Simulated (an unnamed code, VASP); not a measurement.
**ZnS: VASP beside the unnamed code**

Contents of INCAR:

```
SYSTEM = ZnS
PREC     = Accurate       ! precision mode
ENCUT    = 500            ! plane-wave cutoff, eV
EDIFF    = 1E-6           ! SCF threshold, eV
ISMEAR   = 0              ! smearing method
SIGMA    = 0.05           ! smearing width, eV
LREAL    = .False.        ! projectors in reciprocal space
LASPH    = .True.         ! aspherical terms in the spheres
NELM     = 120            ! most SCF steps
ALGO     = Normal         ! electronic algorithm
ISIF     = 2              ! what is computed and relaxed
LWAVE    = .False.        ! write WAVECAR
LCHARG   = .True.         ! write CHGCAR
GGA      = PE             ! functional
LELF     = .True.         ! ELF
LVHAR    = .True.       
NBANDS   = 46             ! bands
GGA_COMPAT= .False.
```

The input KPOINTS:

```
regular mesh
0
Gamma
  7 7 3
  0 0 0
```

Contents of POSCAR:

```
ZnS
1.0
   -2.7215639849     -2.7215639849      0.0000000000
    2.7215639849     -2.7215639849      0.0000000000
    0.2721563985     -0.2721563985     10.8862559397
Zn S
4 4
Direct
    0.0000000000      0.9062500000      0.9375000000
    0.5000000000      0.4812500000      0.1875000000
    0.0000000000     -0.0437500000      0.4375000000
    0.5000000000      0.4312500000      0.6875000000
    0.5000000000     -0.0312500000      0.3125000000
    0.0000000000      0.4437500000      0.5625000000
    0.5000000000     -0.0812500000      0.8125000000
    0.0000000000      0.4937500000      0.0625000000
```

Input for the unnamed code:

```yaml
crystal:
  lattice:
    - [-2.7215639849, -2.7215639849, 0.0]
    - [2.7215639849, -2.7215639849, 0.0]
    - [0.2721563985, -0.2721563985, 10.8862559397]
  atoms:
    - { symbol: Zn, position: [0.0, 0.90625, 0.9375] }
    - { symbol: Zn, position: [0.5, 0.48125, 0.1875] }
    - { symbol: Zn, position: [0.0, -0.04375, 0.4375] }
    - { symbol: Zn, position: [0.5, 0.43125, 0.6875] }
    - { symbol: S, position: [0.5, -0.03125, 0.3125] }
    - { symbol: S, position: [0.0, 0.44375, 0.5625] }
    - { symbol: S, position: [0.5, -0.08125, 0.8125] }
    - { symbol: S, position: [0.0, 0.49375, 0.0625] }
basis:
  ecutwfc: 420
kpoints:
  mp_grid: { grid: [7, 7, 3] }
hamiltonian:
  xc: pbe
scf:
  occupations: { method: gaussian, width: 0.05 }
output:
  forces: true
  stress: true
  eigenvalues: true
```

Alike in both runs: task single point; functional PBE; k mesh 7 × 7 × 3; occupations gaussian, width 0.05 eV; no spin polarisation.

|  | VASP | unnamed code |
| --- | --- | --- |
| version | VASP 6.6.1 | unnamed code |
| potentials or method | VASP PAW PBE potentials, release 64 (Zn, S) | scalar-relativistic, plane waves, PAW |
| plane-wave cutoff (eV) | 500 | 420 |
| valence electrons in the cell | 72 | 72 |

```tsv
	VASP	unnamed code	unnamed code less VASP
gap on the k mesh at the Fermi level (eV)	2.01	2.00	-0.005
least direct gap on the mesh (eV)	2.01	2.00	-0.005
pressure (GPa)	1.8	1.7	-0.14
traceless stress, the component that is largest in VASP (GPa)	-2.74	-2.73	+0.013
rms of the force components (eV/Å)	0.870	0.866	-0.0041
```

Atom by atom the forces differ by 0.004 eV/Å (rms over components). With one functional, cell and mesh, what is left measures potentials, basis and numerics.

Run times:

|  | VASP | unnamed code |
| --- | --- | --- |
| wall time | not given | 15 s |
| run on | 1 core | 2 threads |
| processor | virtual AMD Turin | Arm Neoverse V2 |
| launch command | `mpirun -np 1 vasp_std > vasp.out` | `dft run input.yaml --threads 2 --pin off --max-ram 5120MiB --backend cpu --events-out ev --progress --plain --runs-dir out` |

Each time is that of a single run on a shared host, so it is rough. A run may also have computed things that aren't shown. The unnamed code was a development build. These times show the scale of the cost.
